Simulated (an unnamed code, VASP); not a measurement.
**InSb: VASP beside the unnamed code**

```
In Sb
1.0
     0.00000    3.27951    3.27951
     3.27951    0.00000    3.27951
     3.27951    3.27951    0.00000
In Sb
1 1
Direct
  0.00000 0.00000 0.00000
  0.25000 0.25000 0.25000
```

Alike in both runs: task single point; functional HSE06; k mesh 4 × 4 × 4; occupations fermi-dirac, width 0.02 eV; no spin polarisation.

```csv
,VASP,unnamed code
version,VASP 6.6.1,unnamed code
potentials or method,"VASP PAW PBE potentials, release 64 (In_d, Sb)","plane waves, PAW"
plane-wave cutoff (eV),520,420
valence electrons in the cell,18,28
```

```csv
,VASP,unnamed code,unnamed code less VASP
pressure (GPa),-0.6,-0.1,+0.48
```

VASP's potentials hold 18 valence electrons a cell and the unnamed code's 28, so a difference there can come from the potentials and not from the codes. The unnamed code's warnings: stress exchange threshold loose, stress scf threshold loose.

Spin-orbit coupling is off throughout.

How long it took:

|  | VASP | unnamed code |
| --- | --- | --- |
| wall time | not given | 14 s |
| run on | 1 core | 4 threads |
| processor | Intel Xeon 6975P-C (Granite Rapids) | Intel Xeon 6975P-C (Granite Rapids) |
| launch command | `mpirun -np 1 vasp_std > vasp.out` | `dft run input.yaml --threads 4 --pin off --max-ram 7372MiB --backend cpu --events-out ev --progress --plain --runs-dir out` |

Each time is that of a single run on a shared host, so it is rough. A time includes anything else that the run computed. The unnamed code was a development build. These times show the scale of the cost.
